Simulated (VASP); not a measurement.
Sm, 1 atom in the cell. Symmetry: Im-3m, No. 229, cubic system. Conventional cell: a = 4.634 Å, b = 4.634 Å, c = 4.634 Å, α = 90.00°, β = 90.00°, γ = 90.00°. Within 5.3 Å of Sm (site symmetry m-3m) lie 14 Sm at 4.01 to 4.63 Å. This isn't the form of Sm at room conditions, which is rhombohedral.

```yaml
Program: VASP 6.6.1
Task: single point
Functional: PBE
Potentials_or_basis: VASP PAW PBE potentials, release 64 (Sm)
Cutoff: 600 eV
k_mesh: 6 × 6 × 6
Occupations: gaussian, width 0.05 eV
Spin: collinear spin, ferromagnetic start
Starting_moments: "[6.82] μB"
Hubbard_terms: Sm f U = 6.0 eV
Dipole_correction: no
Further_INCAR_settings: ALGO = Normal; EDIFF = 1e-06; NBANDS = 18
```

Potentials or basis: VASP PAW PBE potentials, release 64 (Sm).

Command:

```sh
$ cat potpaw_PBE.64/Sm/POTCAR > POTCAR
$ mpirun -np 1 vasp_std > vasp.out
```

Hardware: 1 thread of AMD EPYC (Zen 3), with other jobs on the host.

Problem. How long does it take, and how much memory?

Solution. It took 59 s on 1 thread of AMD EPYC (Zen 3), on a shared host, peak memory 0.19 GiB. Counts: scf iterations 20, k points 16.
